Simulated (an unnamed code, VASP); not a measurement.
**Two plane-wave programs on Si2BBr**

```
Si B Br
1.0
     3.82817    0.00000    0.00000
     0.00000    3.82817    0.00000
     0.00000    0.00000    6.08058
Si B Br
2 1 1
Cartesian
  1.9141 0.0000 1.7685
  0.0000 1.9141 1.7685
  0.0000 0.0000 1.2646
  1.9141 1.9141 3.9712
```

Alike in both runs: functional PBE; k mesh 4 × 4 × 6; occupations gaussian, width 0.1 eV; no spin polarisation.

The unnamed code relaxed the structure, and its values are those at the end. VASP's run is a single point on that final structure, the one shown.

|  | VASP | unnamed code |
| --- | --- | --- |
| version | VASP 6.6.1 | unnamed code |
| potentials or method | VASP PAW PBE potentials, release 64 (Si, B, Br) | scalar-relativistic, plane waves, PAW |
| plane-wave cutoff (eV) | 520 | 420 |
| valence electrons in the cell | 18 | 18 |

|  | VASP | unnamed code | unnamed code less VASP |
| --- | --- | --- | --- |
| gap on the k mesh at the Fermi level (eV) | 0.42 | 0.43 | +0.001 |
| least direct gap on the mesh (eV) | 0.62 | 0.62 | +0.005 |
| pressure (GPa) | 0.0 | 0.1 | +0.01 |

Run times:

- unnamed code: 58 s of wall time on 1 thread of an Intel Xeon 6975P-C (Granite Rapids), started by `dft run input.yaml --threads 1 --pin off --max-ram 2048MiB --backend cpu --events-out ev --progress --plain --runs-dir out`.

Each time is that of a single run on a host shared with other jobs, which can slow it. The unnamed code's time covers its whole relaxation, of 39 steps. The unnamed code was a development build.
